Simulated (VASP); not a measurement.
Set up this calculation in VASP 6.6.1, as the native input.

```yaml
Task: single point
Functional: PBE
Potentials_or_basis: VASP PAW PBE potentials, release 64 (Mo_sv, W_sv)
Cutoff: 500 eV
k_mesh: 4 × 4 × 6
Occupations: gaussian, width 0.2 eV
Spin: no spin polarisation
Dipole_correction: no
Further_INCAR_settings: ALGO = Normal; EDIFF = 1e-06; NBANDS = 36
```

The structure of MoW3 lies in POSCAR:

```
MoW3
1.0
    4.4789307969      0.0000000000      0.0000000000
    0.0000000000      4.4789307969      0.0000000000
    0.0000000000      0.0000000000      3.1983272922
Mo W
1 3
Direct
    0.5000000000      0.5000000000      0.5000000000
    0.0000000000      0.0000000000      0.5000000000
    0.0000000000      0.5000000000      0.0000000000
    0.5000000000      0.0000000000      0.0000000000
```

The cell was generated, and may not be a known phase.

The input as run:

INCAR

```
PREC = Accurate
ENCUT = 500
EDIFF = 1E-6
ISMEAR = 0
SIGMA = 0.2
LREAL = False
LASPH = True
NELM = 120
ALGO = Normal
ISIF = 2
LWAVE = False
LCHARG = False
GGA = PE
NBANDS = 36
GGA_COMPAT = False
```

KPOINTS

```
regular mesh
0
Gamma
  4 4 6
```

Potentials or basis: VASP PAW PBE potentials, release 64 (Mo_sv, W_sv).

Launch:

```console
$ cat potpaw_PBE.64/Mo_sv/POTCAR potpaw_PBE.64/W_sv/POTCAR > POTCAR
$ mpirun -np 1 vasp_std > vasp.out
```

It gave:

```json
{"Pressure": "0.8 GPa", "Band gap on the k mesh": "zero (bands 28 and 29 overlap by 1.51 eV)"}
```

Caveat: spin-orbit coupling is left out, which moves the levels of the heavy elements.

It took 64 s on 1 thread of Intel Xeon 8259CL, with other jobs on the host, peak memory 0.17 GiB.
